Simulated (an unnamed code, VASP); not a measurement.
# Ge in VASP and in the unnamed code

```
CELL_PARAMETERS angstrom
0.00000 2.17451 2.17451
2.17451 0.00000 2.17451
2.17451 2.17451 0.00000
ATOMIC_POSITIONS crystal
Ge 0.87500 0.87500 0.87500
Ge 0.12500 0.12500 0.12500
```

Change from the starting cell: volume scaled by 0.45, PAW files.

Alike in both runs: task single point; functional r2SCAN; k mesh 12 × 12 × 12; occupations fermi-dirac, width 0.08 eV; no spin polarisation.

```csv
,VASP,unnamed code
version,VASP 6.6.1,unnamed code
potentials or method,"VASP PAW PBE potentials, release 64 (Ge_d)","PAW with the unnamed code's default frozen-core files, scalar-relativistic"
plane-wave cutoff (eV),520,500
valence electrons in the cell,28,28
```

The unnamed code gave:

```
pressure (GPa) : 325.4
```

Question: Which values does VASP return?

Answer: Pressure (GPa): 342.2.

VASP's potentials were made for PBE, not for r2SCAN. Both programs put the cell under a high pressure, so it lies far from rest at this level.

Noted on VASP's run: the cell as given lies far from equilibrium.

How long it took:

- unnamed code: 3.3 s of wall time on 1 thread of an Intel Xeon Platinum 8375C (Ice Lake), started by `dft run input.yaml --threads 1 --pin off --max-ram 2048MiB --backend cpu --events-out ev --progress --plain --runs-dir out`.

Each run was timed once on a shared host, so it is rough. A run may also have computed things that aren't shown. The unnamed code was a development build. These times show the scale of the cost.
